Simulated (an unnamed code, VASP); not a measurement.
Mg in VASP and in the unnamed code

```
Mg
1.0
    -1.60086    2.25266    1.61082
     1.60994   -2.26113    1.58977
     1.59048    2.26882   -1.59880
Mg
1
Direct
  0.00000 0.00000 0.00000
```

Change from the starting cell: cell sheared at random, sigma 0.06, atoms nudged by 0.01 Å; relaxed back.

Alike in both runs: functional PBE; k mesh 14 × 14 × 14; occupations gaussian, width 0.15 eV; no spin polarisation.

The unnamed code relaxed the structure, and its values are those at the end. VASP's run is a single point on that final structure, the one shown.

```csv
,VASP,unnamed code
version,VASP 6.6.1,unnamed code
potentials or method,"VASP PAW PBE potentials, release 64 (Mg)","scalar-relativistic, plane waves, PAW"
plane-wave cutoff (eV),520,420
valence electrons in the cell,2,10
```

```tsv
	VASP	unnamed code	unnamed code less VASP
gap on the k mesh at the Fermi level (eV)	none	none	-
pressure (GPa)	-0.1	0.0	+0.12
```

A gap of «none» marks a metal or a gap that the smearing closes. VASP's potentials hold 2 valence electrons a cell and the unnamed code's 10, so a difference there can come from the potentials and not from the codes.

Time and hardware:

|  | VASP | unnamed code |
| --- | --- | --- |
| wall time | not given | 206 s |
| run on | 1 core | 1 thread |
| processor | AMD EPYC 7R43 (Zen 3) | Arm Neoverse V2 |
| launch command | `mpirun -np 1 vasp_std > vasp.out` | `dft run input.yaml --threads 1 --pin off --max-ram 2560MiB --backend cpu --events-out ev --progress --plain --runs-dir out` |

Each run was timed once on a shared host, so it is rough. The unnamed code's time covers its whole relaxation, of 13 steps. The unnamed code was a development build.
